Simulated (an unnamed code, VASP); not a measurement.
**One calculation of BaS, two programs**

```
Ba S
1.0
     0.00000    3.17231    3.17231
     3.17231    0.00000    3.17231
     3.17231    3.17231    0.00000
Ba S
1 1
Direct
  0.00000 0.00000 0.00000
  0.50000 0.50000 0.50000
```

Change from the starting cell: volume scaled by 0.98.

Alike in both runs: task single point; functional PBE; k mesh 8 × 8 × 8; occupations fermi-dirac, width 0.02 eV; no spin polarisation.

|  | VASP | unnamed code |
| --- | --- | --- |
| version | VASP 6.6.1 | unnamed code |
| potentials or method | VASP PAW PBE potentials, release 64 (Ba_sv, S), cutoff 520 eV | all-electron LAPW, scalar-relativistic |

The unnamed code gave:

* gap on the k mesh at the Fermi level (eV): 2.18
* pressure (GPa): 1.8

Question: Which values does VASP return?

Answer: gap on the k mesh at the Fermi level (eV): 2.07; pressure (GPa): 2.4.

The unnamed code ran all-electron here, and VASP with PAW potentials.

Spin-orbit coupling is off throughout.

Cost of the runs:

- unnamed code: 7.6 s of wall time on 1 thread of an Intel Xeon Platinum 8488C (Sapphire Rapids), started by `dft run input.yaml --threads 1 --pin off --max-ram 3072MiB --backend cpu --events-out ev --progress --plain --runs-dir out`.

Each run was timed once on a shared host, so it is rough. A run may also have computed things that aren't shown. The unnamed code was a development build. These times show the scale of the cost.
